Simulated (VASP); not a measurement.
# YHg (Pm-3m) in VASP: single point with LDA+U

Aim: the single point of YHg with LDA+U.

Everything below comes from runs of VASP 6.6.1. Logs are shortened: lines on timing, memory, paths and dates and some standing lists are left out, and cuts for length are marked.

### Step 1. The cell of the first run

The structure is cubic, space group Pm-3m (No. 221). Conventional cell: a = 3.416 Å, b = 3.416 Å, c = 3.416 Å, α = 90.00°, β = 90.00°, γ = 90.00°. Y (site symmetry m-3m) has 8 Hg at 2.96 Å and 6 Y at 3.42 Å within 3.9 Å. Hg (site symmetry m-3m) has 8 Y at 2.96 Å and 6 Hg at 3.42 Å within 3.9 Å.

### Step 2. Single point, LDA+U

Contents of INCAR:

```
  PREC = Accurate
  ENCUT = 500
  EDIFF = 1E-6
  ISMEAR = -1
  SIGMA = 0.05
  LREAL = False
  LASPH = True
  NELM = 200
  ALGO = Normal
  ISIF = 2
  LWAVE = False
  LCHARG = True
  LMAXMIX = 4
  LDAU = True
  LDAUTYPE = 2
  LDAUL = 2 -1
  LDAUU = 5 0
  LDAUJ = 0 0
  LDAUPRINT = 1
  LELF = True
  LVHAR = True
  NBANDS = 18
  GGA_COMPAT = False
```

Contents of KPOINTS:

```
regular mesh
0
Gamma
  10 10 10
```

Contents of POSCAR:

```
YHg
1.0
    3.4162093815      0.0000000000      0.0000000000
    0.0000000000      3.4162093815      0.0000000000
    0.0000000000      0.0000000000      3.4162093815
Y Hg
1 1
Direct
    0.5000000000      0.5000000000      0.5000000000
    0.0000000000      0.0000000000      0.0000000000
```

Potentials or basis: VASP PAW LDA potentials, release 64 (Y_sv, Hg).

On the command line:

```bash
$ cat potpaw_LDA.64/Y_sv/POTCAR potpaw_LDA.64/Hg/POTCAR > POTCAR
$ mpirun -np 1 vasp_std > vasp.out
```

OUTCAR:

```text
PREC = Accurate
   ENCUT = 500
   EDIFF = 1E-6
   ISMEAR = -1
   LREAL = False
   LASPH = True
   NELM = 200
   ISIF = 2

 ion  position               nearest neighbor table
   1  0.500  0.500  0.500-   2 2.96   2 2.96   2 2.96   2 2.96   2 2.96   2 2.96   2 2.96   2 2.96

   2  0.000  0.000  0.000-   1 2.96   1 2.96   1 2.96   1 2.96   1 2.96   1 2.96   1 2.96   1 2.96

  LATTYP: Found a simple cubic cell.
 ALAT       =     3.4162093815

  Lattice vectors:

 A1 = (   3.4162093815,   0.0000000000,   0.0000000000)
 A2 = (   0.0000000000,   3.4162093815,   0.0000000000)
 A3 = (   0.0000000000,   0.0000000000,   3.4162093815)

Analysis of symmetry for initial positions (statically):
=====================================================================
 Subroutine PRICEL returns:
 Original cell was already a primitive cell.

 Routine SETGRP: Setting up the symmetry group for a
 simple cubic supercell.

 Subroutine GETGRP returns: Found 48 space group operations
 (whereof 48 operations were pure point group operations)
 out of a pool of 48 trial point group operations.

The static configuration has the point symmetry O_h .

Analysis of symmetry for dynamics (positions and initial velocities):
=====================================================================
 Subroutine PRICEL returns:
 Original cell was already a primitive cell.

 Routine SETGRP: Setting up the symmetry group for a
 simple cubic supercell.

 Subroutine GETGRP returns: Found 48 space group operations
 (whereof 48 operations were pure point group operations)
 out of a pool of 48 trial point group operations.

The dynamic configuration has the point symmetry O_h .

 Subroutine INISYM returns: Found 48 space group operations
 (whereof 48 operations are pure point group operations),
 and found     1 'primitive' translations

----------------------------------------------------------------------------------------

                                     Primitive cell

  volume of cell :      39.8688
[... 138 lines left out ...]
 -0.0000  0.1206  0.0000  0.0000  0.0000
 -0.0000  0.0000  0.0539  0.0000  0.0000
  0.0000  0.0000  0.0000  0.1206  0.0000
  0.0000  0.0000  0.0000  0.0000  0.0539

spin component  2

  0.1206 -0.0000 -0.0000  0.0000  0.0000
 -0.0000  0.1206  0.0000  0.0000  0.0000
 -0.0000  0.0000  0.0539  0.0000  0.0000
  0.0000  0.0000  0.0000  0.1206  0.0000
  0.0000  0.0000  0.0000  0.0000  0.0539

 occupancies and eigenvectors

  o =  0.0539  v =  0.0000  0.0000  0.3702 -0.0000 -0.9290  0.0000  0.0000  0.0000  0.0000  0.0000      0.0000  0.0000  0.0000  0.0000  0.0000  0.0000  0.0000  0.0000  0.0000  0.0000
  o =  0.0539  v =  0.0000  0.0000  0.0000  0.0000  0.0000  0.0000  0.0000  0.3702 -0.0000 -0.9290      0.0000  0.0000  0.0000  0.0000  0.0000  0.0000  0.0000  0.0000  0.0000  0.0000
  o =  0.0539  v =  0.0000 -0.0000  0.9290 -0.0000  0.3702  0.0000  0.0000  0.0000  0.0000  0.0000      0.0000  0.0000  0.0000  0.0000  0.0000  0.0000  0.0000  0.0000  0.0000  0.0000
  o =  0.0539  v =  0.0000  0.0000  0.0000  0.0000  0.0000  0.0000 -0.0000  0.9290 -0.0000  0.3702      0.0000  0.0000  0.0000  0.0000  0.0000  0.0000  0.0000  0.0000  0.0000  0.0000
  o =  0.1206  v =  0.0000  0.0000  0.0000  0.0000  0.0000  1.0000  0.0000  0.0000  0.0000  0.0000      0.0000  0.0000  0.0000  0.0000  0.0000  0.0000  0.0000  0.0000  0.0000  0.0000
  o =  0.1206  v =  1.0000  0.0000  0.0000  0.0000  0.0000  0.0000  0.0000  0.0000  0.0000  0.0000      0.0000  0.0000  0.0000  0.0000  0.0000  0.0000  0.0000  0.0000  0.0000  0.0000
  o =  0.1206  v =  0.0000  0.0000  0.0000  0.0000  0.0000  0.0000  0.1132 -0.0000 -0.9936  0.0000      0.0000  0.0000  0.0000  0.0000  0.0000  0.0000  0.0000  0.0000  0.0000  0.0000
  o =  0.1206  v =  0.0000  0.1132 -0.0000 -0.9936  0.0000  0.0000  0.0000  0.0000  0.0000  0.0000      0.0000  0.0000  0.0000  0.0000  0.0000  0.0000  0.0000  0.0000  0.0000  0.0000
  o =  0.1206  v =  0.0000 -0.9936  0.0000 -0.1132 -0.0000  0.0000  0.0000  0.0000  0.0000  0.0000      0.0000  0.0000  0.0000  0.0000  0.0000  0.0000  0.0000  0.0000  0.0000  0.0000
  o =  0.1206  v =  0.0000  0.0000  0.0000  0.0000  0.0000  0.0000 -0.9936  0.0000 -0.1132 -0.0000      0.0000  0.0000  0.0000  0.0000  0.0000  0.0000  0.0000  0.0000  0.0000  0.0000

 number of electron      22.9999999 magnetization

 Free energy of the ion-electron system (eV)
  ---------------------------------------------------
  ext. energy  EPLUGINS =         0.00000000
  ---------------------------------------------------
  free energy    TOTEN  =        -6.37986983 eV

  energy without entropy =       -6.37151924  energy(sigma->0) =       -6.37569453

 E-fermi :   6.3433     XC(G=0): -11.9734

 val. band max:        6.3267510171   @ k =   0.5000   0.4000   0.4000
 cond. band min:       6.4256935951   @ k =   0.3000   0.2000   0.2000
 fundamental gap:      0.0989425781
 Fermi energy:         6.3432760903

 k-point     1 :       0.0000    0.0000    0.0000
  band No.  band energies     occupation
      1     -37.3863      2.00000
      2     -17.3330      2.00000
      3     -17.3330      2.00000
      4     -17.3330      2.00000
      5      -3.5055      2.00000
      6      -2.8372      2.00000
[... 481 lines left out ...]
      5      -2.5829      2.00000
      6      -2.3930      2.00000
[... 10 lines left out ...]
     17      14.5204      0.00000
     18      15.6990      0.00000

 [... further k-points ...]

------------------------ aborting loop because EDIFF is reached ----------------------------------------

  FORCE on cell =-STRESS in cart. coord.  units (eV):
  Direction    XX          YY          ZZ          XY          YZ          ZX
  --------------------------------------------------------------------------------------
  -------------------------------------------------------------------------------------
  Total        8.7371224      8.7371224      8.7371224      0.0000000      0.0000000      0.0000000
  in kB      351.1119064    351.1119064    351.1119064      0.0000000      0.0000000      0.0000000
  external PRESSURE =     351.1119064 kB  Pullay stress =       0.0000000 kB

 VOLUME and BASIS-vectors are now :
 -----------------------------------------------------------------------------
  energy-cutoff  :      500.00
  volume of cell :       39.87
      direct lattice vectors                 reciprocal lattice vectors
     3.416209381  0.000000000  0.000000000     0.292722105  0.000000000  0.000000000
     0.000000000  3.416209381  0.000000000     0.000000000  0.292722105  0.000000000
     0.000000000  0.000000000  3.416209381     0.000000000  0.000000000  0.292722105

 POSITION                                       TOTAL-FORCE (eV/Angst)
 -----------------------------------------------------------------------------------
      1.70810      1.70810      1.70810         0.000000      0.000000      0.000000
      0.00000      0.00000      0.00000         0.000000      0.000000      0.000000
 -----------------------------------------------------------------------------------
    total drift:                               -0.000000      0.000000      0.000000

  FREE ENERGIE OF THE ION-ELECTRON SYSTEM (eV)
  ---------------------------------------------------
  free  energy   TOTEN  =        -6.3798698265 eV

  energy  without entropy=       -6.3715192400  energy(sigma->0) =       -6.37569453
```

Wall time 27 s (1 thread of Intel Xeon (Emerald Rapids), shared host); peak memory 0.18 GiB.

What came out:

```
Free energy            : -6.3799 eV
Pressure               : 35.1 GPa
Band gap on the k mesh : zero (an odd number of electrons rules out a gap without spin polarisation)
```

Eigenvalues of the final occupation matrices:
```tsv
site	spin	trace	eigenvalues
site 1 d	1	0.47	0.05 0.05 0.12 0.12 0.12
site 1 d	2	0.47	0.05 0.05 0.12 0.12 0.12
```

Caveat: the cell stands under pressure; spin-orbit coupling is left out, which moves the levels of the heavy elements; U without spin polarisation on a metal has little footing; the U is typed as a test and isn't derived for this compound.

The gap in the log of VASP goes by the Fermi energy; the results here count the filled bands.